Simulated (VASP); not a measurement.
Wanted: the native input for a VASP 6.6.1 run.

| Property | Result |
| --- | --- |
| Task | single point |
| Functional | PBE |
| Potentials or basis | VASP PAW PBE potentials, release 64 (Hf_pv, H) |
| Cutoff | 500 eV |
| k mesh | 3 × 3 × 4 |
| Occupations | gaussian, width 0.2 eV |
| Spin | no spin polarisation |
| Dipole correction | no |
| Further INCAR settings | ALGO = Normal; EDIFF = 1e-06; NBANDS = 30 |

The structure of Hf4H3 lies in POSCAR:

```
Hf4H3
1.0
    7.2615330807      0.0000000000      0.0000000000
    0.0000000000      7.2615330807      0.0000000000
    0.0000000000      0.0000000000      2.8787944556
Hf H
4 3
Direct
    0.2152483768      0.5000000000      0.5000000000
    0.7847516232      0.5000000000      0.5000000000
    0.5000000000      0.2152483768      0.5000000000
    0.5000000000      0.7847516232      0.5000000000
    0.5000000000      0.0000000000      0.0000000000
    0.0000000000      0.5000000000      0.0000000000
    0.5000000000      0.5000000000      0.5000000000
```

The cell was generated, and may not be a known phase.

The input as run:

INCAR

```
SYSTEM = Hf4H3
ALGO     = Normal         ! electronic algorithm
EDIFF    = 1E-6           ! SCF threshold, eV
ENCUT    = 500            ! plane-wave cutoff, eV
GGA      = PE             ! functional
GGA_COMPAT= .FALSE.      
ISIF     = 2              ! what is computed and relaxed
ISMEAR   = 0              ! smearing method
LASPH    = .TRUE.         ! aspherical terms in the spheres
LCHARG   = .FALSE.        ! write CHGCAR
LREAL    = .FALSE.        ! projectors in reciprocal space
LWAVE    = .FALSE.        ! write WAVECAR
NBANDS   = 30             ! bands
NELM     = 120            ! most SCF steps
PREC     = Accurate       ! precision mode
SIGMA    = 0.2            ! smearing width, eV
```

KPOINTS

```
k-points
0
G
  3 3 4
  0 0 0
```

Potentials or basis: VASP PAW PBE potentials, release 64 (Hf_pv, H).

Launch:

```console
$ cat potpaw_PBE.64/Hf_pv/POTCAR potpaw_PBE.64/H/POTCAR > POTCAR
$ mpirun -np 1 vasp_std > vasp.out
```

It gave:

The pressure is -0.2 GPa. The largest force is 0.028 eV/Å and the band gap on the k mesh is zero (an odd number of electrons rules out a gap without spin polarisation).

Caveat: the k points lie up to 0.55 Å⁻¹ apart, too coarse for converged energies and pressures of a metal; spin-orbit coupling is left out, which moves the levels of the heavy elements; an odd number of electrons without spin polarisation forces a metal; a magnetic or distorted state may lie lower.

Run time: 67 s on 1 thread of Intel(R) Xeon(R) Processor (Emerald Rapids), on a shared host, peak memory 0.25 GiB.
